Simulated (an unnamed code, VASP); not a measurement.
## One calculation of Sb, two programs

```xyz
4
Lattice="5.2064 0.0000 0.0000 0.0000 4.2401 0.0000 0.0000 0.0000 29.0217" Properties=species:S:1:pos:R:3 pbc="T T T"
Sb    0.3221    0.0000   10.8848
Sb    2.2811    2.1200   10.8848
Sb    2.9252    2.1200    8.1152
Sb    4.8843    0.0000    8.1152
```

Change from the starting cell: uniaxial_x strain +1.5%.

Alike in both runs: task single point; functional r2SCAN; k mesh 6 × 6 × 1; no spin polarisation.

|  | VASP | unnamed code |
| --- | --- | --- |
| version | VASP 6.6.1 | unnamed code |
| potentials or method | VASP PAW PBE potentials, release 64 (Sb) | plane waves, PAW |
| plane-wave cutoff (eV) | 520 | 500 |
| occupations | gaussian, width 0.01 eV | fixed |
| valence electrons in the cell | 20 | 60 |

|  | VASP | unnamed code | unnamed code less VASP |
| --- | --- | --- | --- |
| gap on the k mesh at the Fermi level (eV) | 0.77 | 0.79 | +0.023 |
| rms of the force components (eV/Å) | 0.040 | 0.012 | -0.0276 |

VASP's potentials were made for PBE, not for r2SCAN. Atom by atom the forces differ by 0.036 eV/Å (rms over components). VASP's potentials hold 20 valence electrons a cell and the unnamed code's 60, so a difference there can come from the potentials and not from the codes.

Neither program's run includes spin-orbit coupling.

Run times:

- unnamed code: 26 s of wall time on 4 threads of an Arm Neoverse V1, started by `dft run input.yaml --threads 4 --pin off --max-ram 5529MiB --backend cpu --events-out ev --progress --plain --runs-dir out`.

Each time is that of a single run on a host shared with other jobs, which can slow it. A time includes anything else that the run computed. The unnamed code was a development build.
